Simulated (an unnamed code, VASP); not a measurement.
## Two plane-wave programs on MoS2

POSCAR

```
MoS2
1.0
    3.1712163659      0.0000000000      0.0000000000
   -1.5856081829      2.7463539337      0.0000000000
    0.0000000000      0.0000000000     24.4600000000
S Mo
2 1
Direct
    0.6666666667      0.3333333333      0.2963741544
    0.6666666667      0.3333333333      0.4236195371
    0.3333333333      0.6666666667      0.3599921812
```

INCAR.step1

```
ALGO = Normal
DIPOL = 0.5 0.5 0.360
EDIFF = 1E-5
ENCUT = 440
GGA = PE
GGA_COMPAT = False
IDIPOL = 3
ISMEAR = 0
LASPH = True
LCHARG = False
LDIPOL = True
LREAL = False
LWAVE = True
NBANDS = 20
NELM = 120
NELMDL = -8
PREC = Accurate
SIGMA = 0.04
```

File INCAR.step2:

```
ALGO = Normal
BPARAM = 11.95
CPARAM = 0.0093
DIPOL = 0.5 0.5 0.360
EDIFF = 1E-6
ENCUT = 440
GGA_COMPAT = False
IDIPOL = 3
ISIF = 2
ISMEAR = 0
ISTART = 1
IVDW_NL = 2
LASPH = True
LCHARG = False
LDIPOL = True
LMIXTAU = True
LREAL = False
LUSE_VDW = True
LWAVE = False
METAGGA = R2SCAN
NBANDS = 20
NELM = 120
PREC = Accurate
SIGMA = 0.04
```

The input KPOINTS:

```
k-points
0
Gamma
  12 12 1
```

Input for the unnamed code:

```yaml
crystal:
  lattice:
    - [3.1712163659, 0.0, 0.0]
    - [-1.5856081829, 2.7463539337, 0.0]
    - [0.0, 0.0, 24.46]
  atoms:
    - { symbol: S, position: [0.6666666667, 0.3333333333, 0.2963741544] }
    - { symbol: Mo, position: [0.3333333333, 0.6666666667, 0.3599921812] }
    - { symbol: S, position: [0.6666666667, 0.3333333333, 0.4236195371] }
basis:
  ecutwfc: 500
kpoints:
  mp_grid: { grid: [12, 12, 1] }
hamiltonian:
  xc: r2scan
  dispersion: rvv10
  pseudopotentials: { kind: paw, paw: { folder: soft_1 } }
scf:
  occupations: { method: gaussian, width: 0.04 }
  n_extra_bands: 7
  max_iter: 160
output:
  forces: true
  eigenvalues: true
  write_density: true
  write_potential: true
  elf: true
  volumetric_format: npy
efield:
  axis: 3
  dipole_correction: true
```

Alike in both runs: task single point; functional r2SCAN; dispersion rVV10; k mesh 12 × 12 × 1; occupations gaussian, width 0.04 eV; no spin polarisation.

|  | VASP | unnamed code |
| --- | --- | --- |
| version | VASP 6.6.1 | unnamed code |
| potentials or method | VASP PAW PBE potentials, release 64 (S, Mo_sv), cutoff 440 eV | scalar-relativistic, plane waves, PAW |
| valence electrons in the cell | 26 | 26 |

The unnamed code gave:

| Item | Value |
| --- | --- |
| gap on the k mesh at the Fermi level (eV) | 1.78 |
| least direct gap on the mesh (eV) | 1.81 |
| rms of the force components (eV/Å) | 0.002 |

Which values does VASP return?

gap on the k mesh at the Fermi level (eV): 1.79; least direct gap on the mesh (eV): 1.82; rms of the force components (eV/Å): 0.005.

VASP's potentials were made for PBE, not for r2SCAN. The unnamed code's warnings: xc potential rough in thin density.

Cost of the runs:

|  | unnamed code | VASP |
| --- | --- | --- |
| wall time | 20 s | not given |
| run on | 2 threads | 1 core |
| processor | AMD EPYC 7R32 (Zen 2) | AMD EPYC 7R13 |
| launch command | `dft run input.yaml --threads 2 --pin off --max-ram 5120MiB --backend cpu --events-out ev --progress --plain --runs-dir out` | `mpirun -np 1 vasp_std > vasp.out` |

Each run was timed once on a shared host, so it is rough. A time includes anything else that the run computed. The unnamed code was a development build.
